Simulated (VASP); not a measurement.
Crystal: Pd.

```
Pd
1.0
     0.00000    1.94000    1.94000
     1.94000    0.00000    1.94000
     1.94000    1.94000    0.00000
Pd
1
Direct
  0.00000 0.00000 0.00000
```

- Program: VASP 6.6.1
- Task: relaxation of cell and atoms
- Functional: PBEsol
- Dispersion: D4
- Potentials or basis: VASP PAW PBE potentials, release 64 (Pd)
- Cutoff: 500 eV
- k mesh: 18 × 18 × 18
- Occupations: gaussian, width 0.1 eV
- Spin: no spin polarisation

At the start: pressure -4.0 GPa; volume 14.60 Å³/atom.

**Question.** How do energy, volume and symmetry change on relaxing?

**Answer.** Over 6 steps the energy falls by 3.6 meV/atom and the volume is 14.32 Å³/atom (-1.9 %); space group Fm-3m (No. 225, to 0.1 Å) before and after.

The path:
```csv
step,energy change (eV),largest force (eV/Å),pressure (GPa),volume (Å³)
1,0.0000,0.0000,-4.00,14.60
2,0.0076,0.0000,7.91,13.85
3,-0.0036,0.0000,-0.04,14.32
4,-0.0036,0.0000,0.05,14.32
5,-0.0036,0.0000,-0.07,14.32
6,-0.0036,0.0000,0.01,14.32
```

Final structure:
```
Pd
1.0
     0.00000    1.92732    1.92732
     1.92732    0.00000    1.92732
     1.92732    1.92732    0.00000
Pd
1
Direct
  0.00000 0.00000 0.00000
```

Caveat: the PAW data sets were made with another functional, which shifts forces and pressure a little.

Time and hardware: the PBEsol+D4 cell relaxation behind this took 66 s of wall time on one MPI rank of Intel Xeon 8481C. Command: `mpirun -np 1 vasp_std > vasp.out`. The host was shared with other jobs, which can slow a run.
